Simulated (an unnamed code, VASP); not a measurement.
# One calculation of Mg3CO3, two programs

```xyz
7
Lattice="3.0086 0.0000 0.0000 -1.5043 2.6055 0.0000 0.0000 0.0000 23.0790" Properties=species:S:1:pos:R:3 pbc="T T T"
O     0.0000    1.7370    4.0000
O     0.0000    0.0000    6.4565
O     1.5043    0.8685    8.9512
Mg    1.5043    0.8685    5.2283
Mg    0.0000    1.7370    7.5743
Mg    0.0000    0.0000   10.0790
C     1.0029   -0.5790   13.3090
```

Alike in both runs: task single point; functional PBE; k mesh 9 × 9 × 1; occupations gaussian, width 0.05 eV; collinear spin.

|  | VASP | unnamed code |
| --- | --- | --- |
| version | VASP 6.6.1 | unnamed code |
| potentials or method | VASP PAW PBE potentials, release 64 (O, Mg, C) | scalar-relativistic, plane waves, PAW |
| plane-wave cutoff (eV) | 520 | 420 |
| valence electrons in the cell | 28 | 52 |

The unnamed code gave:

* gap on the k mesh at the Fermi level (eV): none
* rms of the force components (eV/Å): 0.805
* net moment per atom (μB): 0.01
* size of the moment on the site where the two differ most (μB): 0.77

Problem. Estimate VASP's values.

Solution. gap on the k mesh at the Fermi level (eV): none; rms of the force components (eV/Å): 0.861; net moment per atom (μB): 0.11; size of the moment on the site where the two differ most (μB): 0.00.

The net moments are unlike, so the other rows may belong to different states. Site moments also hang on the region over which each program counts them. A gap of «none» marks a metal or a gap that the smearing closes. VASP's potentials hold 28 valence electrons a cell and the unnamed code's 52, so a difference there can come from the potentials and not from the codes. The unnamed code's warnings: seeded moment not kept, stability check not made.

Cost of the runs:

- unnamed code: 53 s of wall time on 2 threads of an AMD EPYC 9R45 (Zen 5), started by `dft run input.yaml --threads 2 --pin off --max-ram 6144MiB --backend cpu --events-out ev --progress --plain --runs-dir out`.

Each time is that of a single run on a host shared with other jobs, which can slow it. A run may also have computed things that aren't shown. The unnamed code was a development build. These times show the scale of the cost.
